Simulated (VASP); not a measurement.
Crystal: SnO.

```
CELL_PARAMETERS angstrom
3.79860 0.00000 0.00000
0.00000 3.79860 0.00000
0.00000 0.00000 4.84080
ATOMIC_POSITIONS crystal
Sn 0.50000 0.00000 0.23690
Sn 0.00000 0.50000 0.76310
O 0.00000 0.00000 0.00000
O 0.50000 0.50000 0.00000
```

Base run:

- Program: VASP 6.6.1
- Functional: RPBE
- Potentials or basis: VASP PAW PBE potentials, release 64 (Sn_d, O)
- Cutoff: 600 eV
- k mesh: 6 × 6 × 4
- Occupations: gaussian, width 0.01 eV
- Spin: no spin polarisation

Its results: band gap on the k mesh 0.06 eV (least direct gap 2.00 eV); pressure 7.7 GPa; largest force 0.766 eV/Å.

Question: The run is repeated on the same cell with these changes: functional from RPBE to revPBE. What comes out?

Answer: Band gap on the k mesh 0.06 eV (least direct gap 1.99 eV); pressure 6.9 GPa; largest force 0.715 eV/Å.

Caveats: the cell stands under pressure; semilocal functionals underestimate gaps, and a narrow one can read as zero; the PAW data sets were made with another functional, which shifts forces and pressure a little; spin-orbit coupling is left out, which moves the levels of the heavy elements.

A k mesh can miss the band edges.

Wall times with 4 atoms in the input: RPBE single point, 62 s; revPBE single point, 1.9 min. They ran on one MPI rank of Intel Xeon 8481C. Launch command: `mpirun -np 1 vasp_std > vasp.out`. Each time covers all that its run computed. The hosts were shared with other jobs, which can slow a run.
